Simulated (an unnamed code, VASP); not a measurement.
## TiO2 in VASP and in the unnamed code

Contents of POSCAR:

```
TiO2
1.0
    4.5998373239      0.0000000000      0.0000000000
    0.0000000000      4.5998373239      0.0000000000
    0.0000000000      0.0000000000      2.9592135600
Ti O
2 4
Direct
    0.5000000000      0.5000000000      0.0000000000
    0.0000000000      0.0000000000      0.5000000000
    0.6956786800      0.6956786800      0.5000000000
    0.8043213200      0.1956786800      0.0000000000
    0.1956786800      0.8043213200      0.0000000000
    0.3043213200      0.3043213200      0.5000000000
```

File INCAR.step1:

```
  ALGO = Normal
  EDIFF = 1E-4
  ENCUT = 520
  GGA = PE
  ISMEAR = 0
  ISPIN = 2
  LASPH = True
  LCHARG = False
  LMAXMIX = 4
  LREAL = False
  LWAVE = True
  MAGMOM = 1 1 0 0 0 0
  NBANDS = 37
  NELM = 150
  PREC = Accurate
  SIGMA = 0.1
```

The input INCAR.step2:

```
  ALGO = Normal
  EDIFF = 1E-6
  ENCUT = 520
  ISIF = 2
  ISMEAR = 0
  ISPIN = 2
  ISTART = 1
  LASPH = True
  LCHARG = True
  LELF = True
  LMAXMIX = 4
  LMIXTAU = True
  LORBIT = 11
  LREAL = False
  LVHAR = True
  LWAVE = False
  MAGMOM = 1 1 0 0 0 0
  METAGGA = R2SCAN
  NBANDS = 37
  NELM = 150
  PREC = Accurate
  SIGMA = 0.1
```

Contents of KPOINTS:

```
k-points
0
Gamma
  4 4 6
```

Input for the unnamed code:

```yaml
crystal:
  lattice:
    - [4.5998373239, 0.0, 0.0]
    - [0.0, 4.5998373239, 0.0]
    - [0.0, 0.0, 2.95921356]
  atoms:
    - { symbol: Ti, position: [0.5, 0.5, 0.0], spin: 1.0 }
    - { symbol: Ti, position: [0.0, 0.0, 0.5], spin: 1.0 }
    - { symbol: O, position: [0.69567868, 0.69567868, 0.5] }
    - { symbol: O, position: [0.80432132, 0.19567868, 0.0] }
    - { symbol: O, position: [0.19567868, 0.80432132, 0.0] }
    - { symbol: O, position: [0.30432132, 0.30432132, 0.5] }
basis:
  ecutwfc: 500
kpoints:
  mp_grid: { grid: [4, 4, 6] }
hamiltonian:
  xc: r2scan
scf:
  occupations: { method: gaussian, width: 0.1 }
  lower_state_search: "off"
output:
  forces: true
  stress: true
  eigenvalues: true
  populations: true
magnetization:
  spin_polarized: true
```

Alike in both runs: task single point; functional r2SCAN; k mesh 4 × 4 × 6; occupations gaussian, width 0.1 eV; collinear spin.

|  | VASP | unnamed code |
| --- | --- | --- |
| version | VASP 6.6.1 | unnamed code |
| potentials or method | VASP PAW PBE potentials, release 64 (Ti_sv, O) | scalar-relativistic, plane waves, PAW |
| plane-wave cutoff (eV) | 520 | 500 |
| valence electrons in the cell | 48 | 48 |

```csv
,VASP,unnamed code,unnamed code less VASP
gap on the k mesh at the Fermi level (eV),2.21,2.20,-0.009
least direct gap on the mesh (eV),2.21,2.20,-0.009
pressure (GPa),0.3,-1.0,-1.23
"traceless stress, the component that is largest in VASP (GPa)",0.09,-0.35,-0.448
rms of the force components (eV/Å),0.011,0.026,+0.0150
net moment per atom (μB),0.00,0.00,0.000
```

VASP's potentials were made for PBE, not for r2SCAN. Atom by atom the forces differ by 0.015 eV/Å (rms over components). The unnamed code's warnings: seeded moment not kept, stability check not made.

Run times:

- unnamed code: 35 s of wall time on 1 thread of an Arm Neoverse V1, started by `dft run input.yaml --threads 1 --pin off --max-ram 2560MiB --backend cpu --events-out ev --progress --plain --runs-dir out`.

Each run was timed once on a shared host, so it is rough. A run may also have computed things that aren't shown. The unnamed code was a development build. These times show the scale of the cost.
